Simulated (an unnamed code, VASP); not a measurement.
**AlFe3H: VASP beside the unnamed code**

```xyz
5
Lattice="3.6996 0.0000 0.0000 0.0000 3.6996 0.0000 0.0000 0.0000 3.6996" Properties=species:S:1:pos:R:3 pbc="T T T"
Al    1.8498    1.8498    1.8498
Fe    1.8498    0.0000    0.0000
Fe    0.0000    1.8498    0.0000
Fe    0.0000    0.0000    1.8498
H     0.0000    0.0000    0.0000
```

Alike in both runs: task single point; functional r2SCAN; k mesh 10 × 10 × 10; occupations gaussian, width 0.1 eV; no spin polarisation.

```csv
,VASP,unnamed code
version,VASP 6.6.1,unnamed code
potentials or method,"VASP PAW PBE potentials, release 64 (Al, Fe, H), cutoff 520 eV","scalar-relativistic, plane waves, PAW"
valence electrons in the cell,28,52
```

|  | VASP | unnamed code | unnamed code less VASP |
| --- | --- | --- | --- |
| gap on the k mesh at the Fermi level (eV) | none | none | - |
| pressure (GPa) | -20.2 | -20.5 | -0.24 |

VASP's potentials were made for PBE, not for r2SCAN. A gap of «none» marks a metal or a gap that the smearing closes. With one functional, cell and mesh, what is left measures potentials, basis and numerics. VASP's potentials hold 28 valence electrons a cell and the unnamed code's 52, so a difference there can come from the potentials and not from the codes.

Run times:

- unnamed code: 10 s of wall time on 1 thread of an AMD EPYC 7B13 (Zen 3), started by `dft run input.yaml --threads 1 --pin off --max-ram 2560MiB --backend cpu --events-out ev --progress --plain --runs-dir out`.

Each time is that of a single run on a shared host, so it is rough. A time includes anything else that the run computed. The unnamed code was a development build. These times show the scale of the cost.
